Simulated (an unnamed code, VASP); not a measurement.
## GaSb: VASP beside the unnamed code

```
Ga Sb
1.0
     0.01765    3.06881    3.04677
     3.06881    0.01765    3.04677
     3.08645    3.08645    0.00000
Ga Sb
1 1
Direct
  0.00085 0.00085 0.99915
  0.24915 0.24915 0.25085
```

Change from the starting cell: strained cell.

Alike in both runs: functional PBEsol; k mesh 10 × 10 × 10; occupations gaussian, width 0.1 eV; no spin polarisation.

The unnamed code relaxed the structure, and its values are those at the end. VASP's run is a single point on that final structure, the one shown.

```csv
,VASP,unnamed code
version,VASP 6.6.1,unnamed code
potentials or method,"VASP PAW PBE potentials, release 64 (Ga_d, Sb)","scalar-relativistic, plane waves, PAW"
plane-wave cutoff (eV),500,600
valence electrons in the cell,18,28
```

|  | VASP | unnamed code | unnamed code less VASP |
| --- | --- | --- | --- |
| gap on the k mesh at the Fermi level (eV) | none | none | - |
| pressure (GPa) | -0.2 | -0.3 | -0.08 |

VASP's potentials were made for PBE, not for PBEsol, and the unnamed code warns of the same on its side. A gap of «none» marks a metal or a gap that the smearing closes. The functional is the same, so the differences come from potentials, cutoffs and numerics. VASP's potentials hold 18 valence electrons a cell and the unnamed code's 28, so a difference there can come from the potentials and not from the codes. The unnamed code's warnings: stress scf threshold loose.

Spin-orbit coupling is off throughout.

How long it took:

- unnamed code: 17 s of wall time on 3 threads of an Intel Xeon at 2.3 GHz, started by `dft run input.yaml --threads 3 --pin off --max-ram 6144MiB --backend cpu --events-out ev --progress --plain --runs-dir out`.

Each time is that of a single run on a host shared with other jobs, which can slow it. The unnamed code's time covers its whole relaxation, of 3 steps. The unnamed code was a development build.
